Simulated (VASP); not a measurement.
# BP (F-43m) in VASP: G0W0 quasiparticle levels with PBE

Aim: the G0W0 quasiparticle levels of BP with PBE.

Everything below comes from runs of VASP 6.6.1. Logs are shortened: lines on timing, memory, paths and dates and some standing lists are left out, and cuts for length are marked.

### 1 The cell of the first run

Symmetry: F-43m, No. 216, cubic system. Conventional cell: a = 4.537 Å, b = 4.537 Å, c = 4.537 Å, α = 90.00°, β = 90.00°, γ = 90.00°. B (site symmetry -43m) has 4 P at 1.96 Å within 2.6 Å. P (site symmetry -43m) has 4 B at 1.96 Å within 2.6 Å.

### 2 G0W0 quasiparticle levels, PBE

Input file POSCAR:

```
BP
1.0
    0.0000000000      2.2683156689      2.2683156689
    2.2683156689      0.0000000000      2.2683156689
    2.2683156689      2.2683156689      0.0000000000
B P
1 1
Direct
    0.0000000000      0.0000000000      0.0000000000
    0.2500000000      0.2500000000      0.2500000000
```

Input file INCAR.step1:

```
SYSTEM = BP
PREC = Accurate
ENCUT = 500
EDIFF = 1E-8
ISMEAR = 0
SIGMA = 0.01
LREAL = .FALSE.
LASPH = .TRUE.
NELM = 60
ALGO = Normal
LWAVE = .TRUE.
LCHARG = .FALSE.
GGA = PE
```

Input file INCAR.step2:

```
SYSTEM = BP
PREC = Accurate
ENCUT = 500
EDIFF = 1E-8
ISMEAR = 0
SIGMA = 0.01
LREAL = .FALSE.
LASPH = .TRUE.
NELM = 1
ALGO = Exact
LWAVE = .TRUE.
LCHARG = .FALSE.
GGA = PE
NBANDS = 35
LOPTICS = .TRUE.
ISTART = 1
```

Input file INCAR.step3:

```
SYSTEM = BP
PREC = Accurate
ENCUT = 500
EDIFF = 1E-8
ISMEAR = 0
SIGMA = 0.01
LREAL = .FALSE.
LASPH = .TRUE.
ALGO = EVGW0
LWAVE = .FALSE.
LCHARG = .FALSE.
GGA = PE
NELMGW = 1
NBANDS = 35
ENCUTGW = 150.0
NOMEGA = 48
PRECFOCK = Fast
ISTART = 1
NBANDSGW = 12
```

Input file KPOINTS:

```
regular mesh
0
G
  12 12 12
  0 0 0
```

Potentials or basis: VASP PAW PBE potentials, release 64 (B_GW, P_GW).

Run with:

```bash
> cat potpaw_PBE.64/B_GW/POTCAR potpaw_PBE.64/P_GW/POTCAR > POTCAR
> cp INCAR.step1 INCAR
> mpirun -np 1 vasp_std > vasp.out
> cp INCAR.step2 INCAR
> mpirun -np 1 vasp_std > vasp.out
> cp INCAR.step3 INCAR
> mpirun -np 1 vasp_std > vasp.out
```

OUTCAR:

```text
SYSTEM = BP
   PREC = Accurate
   ENCUT = 500
   EDIFF = 1E-8
   ISMEAR = 0
   LREAL = .FALSE.
   LASPH = .TRUE.
   GGA = PE
   NELMGW = 1
   ENCUTGW = 150.0
   PRECFOCK = Fast
   ISTART = 1

 ion  position               nearest neighbor table
   1  0.000  0.000  0.000-   2 1.96   2 1.96   2 1.96   2 1.96
   2  0.250  0.250  0.250-   1 1.96   1 1.96   1 1.96   1 1.96

  LATTYP: Found a face centered cubic cell.
 ALAT       =     4.5366313378

  Lattice vectors:

 A1 = (   0.0000000000,   2.2683156689,   2.2683156689)
 A2 = (   2.2683156689,   0.0000000000,   2.2683156689)
 A3 = (   2.2683156689,   2.2683156689,   0.0000000000)

Analysis of symmetry for initial positions (statically):
=====================================================================
 Subroutine PRICEL returns:
 Original cell was already a primitive cell.

 Routine SETGRP: Setting up the symmetry group for a
 face centered cubic supercell.

 Subroutine GETGRP returns: Found 24 space group operations
 (whereof 24 operations were pure point group operations)
 out of a pool of 48 trial point group operations.

The static configuration has the point symmetry T_d .

Analysis of symmetry for dynamics (positions and initial velocities):
=====================================================================
 Subroutine PRICEL returns:
 Original cell was already a primitive cell.

 Routine SETGRP: Setting up the symmetry group for a
 face centered cubic supercell.

 Subroutine GETGRP returns: Found 24 space group operations
 (whereof 24 operations were pure point group operations)
 out of a pool of 48 trial point group operations.

The dynamic configuration has the point symmetry T_d .

 Subroutine INISYM returns: Found 24 space group operations
 (whereof 24 operations are pure point group operations),
 and found     1 'primitive' translations

----------------------------------------------------------------------------------------
[... 90 lines left out ...]
   LASPH  =      T    aspherical Exc in radial PAW
   ENCUT  =  500.0 eV  36.75 Ry    6.06 a.u.   5.85  5.85  5.85*2*pi/ulx,y,z
   NELM   =     60;   NELMIN=  2; NELMDL=  0     # of ELM steps
   EDIFF  = 0.1E-07   stopping-criterion for ELM
   LREAL  =      F    real-space projection
   EDIFFG = 0.1E-06   stopping-criterion for IOM
   NSW    =      0    number of steps for IOM
   IBRION =     -1    ionic relax: 0-MD 1-quasi-New 2-CG
   NFREE  =      0    steps in history (QN), initial steepest desc. (CG)
   ISIF   =      0    stress and relaxation
   ISYM   =      3    0-nonsym 1-usesym 2-fastsym
   POTIM  = 0.5000    time-step for ionic-motion
   TEBEG  =    0.0;   TEEND  =   0.0 temperature during run
   PSTRESS=    0.0 pullay stress
   NELECT =       8.0000    total number of electrons
   NUPDOWN=      -1.0000    fix difference up-down
   EMIN   =  10.00;   EMAX   =-10.00  energy-range for DOS
   EFERMI =   0.00;   METHOD = LEGACY
   ISMEAR =     0;   SIGMA  =   0.01  broadening in eV -4-tet -1-fermi 0-gaus
   EFERMI_NEDOS =   21; number of points for ismear=-14 and -15
   IALGO  =     38    algorithm
   IMIX   =      4    mixing-type and parameters
     AMIX     =   0.40;   BMIX     =  1.00
     AMIX_MAG =   1.60;   BMIX_MAG =  1.00
  volume/ion in A,a.u.               =      11.67        78.76
  Fermi-wavevector in a.u.,A,eV,Ry     =   1.145666  2.164995 17.858333  1.312550
  Thomas-Fermi vector in A             =   2.282353
   LORBIT       =      0    0 simple, 1 ext, 2 COOP (PROOUT), +10 PAW based schemes
   GGA     = PE    functional components
   LHFCALC =     T    Hartree Fock is set to
   PRECFOCK=fast      Normal, Fast or Accurate (Low or Medium for compatibility)
   ENCUT4O =  -1.0   cutoff for four orbital integrals eV
   NKREDX  =     1    reduce k-point grid by
   NKREDY  =     1    reduce k-point grid by
   NKREDZ  =     1    reduce k-point grid by
   AEXX    =    1.0000 exact exchange contribution
   HFSCREEN=    0.0000 screening length (either q_TF or 0.3 A-1)
   HFSCREENC=   0.0000 screening length for correlation (either q_TF or 0.3 A-1)
   ENCUTFOCK=  -1.0 apply spherical cutoff to Coloumb kernel
   IVDW    =     0    specifies the selected vdW correction
   LEPSILON=     F    determine dielectric tensor
   LRPA    =     F    only Hartree local field effects (RPA)
   LRPAFORCE           =     F    calculate RPA forces
   ENCUTGW             = 150.0    cutoff for response function in eV
   ENCUTGWSOFT         = 120.0    soft cutoff for Coulomb kernel in GW response function in eV
   ENCUTLF             =  -1.0    cutoff for local field effects
   NELMGW              =     1    number of iterations in solving QP/BSE equation
   NELMHF              =     1    number of iterations in the inner HF iteration
   NKREDLFX            =     1    NKREDLFY  =   1   NKREDLFZ  =   1
 non-spin polarized calculation
 Gauss-broadening in eV      SIGMA  =   0.01
  energy-cutoff  :      500.00
  volume of cell :       23.34
 maximum number of plane-waves:       609
  NGX = 14; NGY = 14; NGZ = 14
   NGX = 11   NGY = 11   NGZ = 11
 maximum number of plane-waves:       113

 QP shifts <psi_nk| G(iteration)W_0 |psi_nk>: iteration 1
 for sc-GW calculations column KS-energies equals QP-energies in previous step
 and V_xc(KS)=  KS-energies - (<T + V_ion + V_H > + <T+V_H+V_ion>^1  + <V_x>^1)

 k-point   1 :       0.0000    0.0000    0.0000
  band No.  KS-energies  QP-energies   sigma(KS)   V_xc(KS)     V^pw_x(r,r')   Z            occupation Imag(sigma)

      1      -8.3271      -8.9146     -12.9029     -12.0621     -20.4896       0.6988       2.0000       1.4349
      2       7.1408       6.9754     -13.5153     -13.3054     -14.7997       0.7879       2.0000       0.0499
      3       7.1408       6.9754     -13.5153     -13.3054     -14.7997       0.7879       2.0000       0.0499
      4       7.1408       6.9754     -13.5153     -13.3054     -14.7997       0.7879       2.0000       0.0499
      5      10.5481      11.2719     -11.1602     -12.0811      -7.2332       0.7861       0.0000      -0.0818
      6      10.5481      11.2719     -11.1602     -12.0811      -7.2332       0.7861       0.0000      -0.0818
      7      10.5481      11.2719     -11.1602     -12.0811      -7.2332       0.7861       0.0000      -0.0818
      8      14.5299      15.2715     -11.7789     -12.7638      -6.2759       0.7530       0.0000      -0.1790
      9      18.6724      18.9015      -9.1786      -9.4701      -3.3872       0.7857       0.0000      -0.3679
     10      19.1661      20.0694     -10.5937     -11.7613      -4.9884       0.7736       0.0000      -0.3221
     11      19.1661      20.0694     -10.5937     -11.7613      -4.9884       0.7736       0.0000      -0.3221
     12      22.8344      23.3214      -9.3283      -9.9547      -2.8282       0.7773       0.0000      -0.8095
[... 356 lines left out ...]
      1      -4.6721      -5.1651     -13.3006     -12.6147     -19.5799       0.7188       2.0000       0.8650
      2      -1.4406      -1.9654     -12.6449     -11.9155     -17.4497       0.7195       2.0000       0.4020
      3       3.2366       2.8276     -13.0557     -12.5167     -15.7569       0.7587       2.0000       0.1087
      4       4.8265       4.5026     -13.2763     -12.8569     -15.4181       0.7725       2.0000       0.0755
      5      10.6918      11.3052     -10.5183     -11.2935      -6.3093       0.7912       0.0000      -0.0883
      6      13.2576      14.0446     -10.8504     -11.8709      -5.9115       0.7712       0.0000      -0.1385
      7      13.4422      14.1498     -11.2296     -12.1475      -6.3308       0.7709       0.0000      -0.1395
      8      17.5508      18.3318     -10.8597     -11.9049      -4.4983       0.7472       0.0000      -0.3673
      9      19.0527      19.7405     -10.6132     -11.5169      -4.4551       0.7611       0.0000      -0.4163
     10      19.8690      20.6535     -10.6513     -11.6736      -4.4738       0.7674       0.0000      -0.4813
     11      23.2400      23.7093      -9.5437     -10.1519      -3.1402       0.7717       0.0000      -0.6537
     12      25.5315      26.4443     -11.4090     -12.6458      -3.8111       0.7381       0.0000      -1.0018

 [... further k-points ...]
```

OUTCAR.step1:

```text
SYSTEM = BP
   PREC = Accurate
   ENCUT = 500
   EDIFF = 1E-8
   ISMEAR = 0
   LREAL = .FALSE.
   LASPH = .TRUE.
[... 484 lines left out ...]
      0.00000      0.00000      0.00000         0.000000      0.000000      0.000000
      1.13416      1.13416      1.13416        -0.000000     -0.000000     -0.000000
 -----------------------------------------------------------------------------------
    total drift:                                0.000000      0.000000      0.000000

  FREE ENERGIE OF THE ION-ELECTRON SYSTEM (eV)
  ---------------------------------------------------
  free  energy   TOTEN  =       -12.9177217883 eV

  energy  without entropy=      -12.9177217883  energy(sigma->0) =      -12.91772179
```

OUTCAR.step2:

```text
SYSTEM = BP
   PREC = Accurate
   ENCUT = 500
   EDIFF = 1E-8
[... 1013 lines left out ...]
  --------------------------------------------------------------------------------------------------------------
     0.00000     9.50407     9.50407     9.50407    -0.00000     0.00000    -0.00000
     0.89674     9.70853     9.70853     9.70853    -0.00000     0.00000    -0.00000
     1.79349    10.41295    10.41295    10.41295    -0.00000     0.00000    -0.00000
     2.69023    12.02496    12.02496    12.02496    -0.00000     0.00000    -0.00000
     3.58698    16.15372    16.15372    16.15372     0.00000     0.00000    -0.00000
     4.48372    18.09542    18.09542    18.09542    -0.00000     0.00000    -0.00000
[... 92 lines left out ...]
    87.88089     0.94099     0.94099     0.94099     0.00000    -0.00000     0.00000
    88.77764     0.94224     0.94224     0.94224     0.00000    -0.00000     0.00000
```

Run time: 77 min. Hardware: 1 thread of Intel Xeon 8259CL, shared host; peak memory 1.9 GiB.

Results:

```yaml
Quasiparticle_gap: 1.86 eV
Least_direct_quasiparticle_gap: 4.30 eV
Band_gap_of_the_starting_levels_on_the_mesh: 1.24 eV
Least_direct_gap_of_the_starting_levels_on_the_mesh: 3.41 eV
```

Caveat: bands, screening cutoff and mesh are small and nothing is extrapolated, so the quasiparticle values aren't converged.
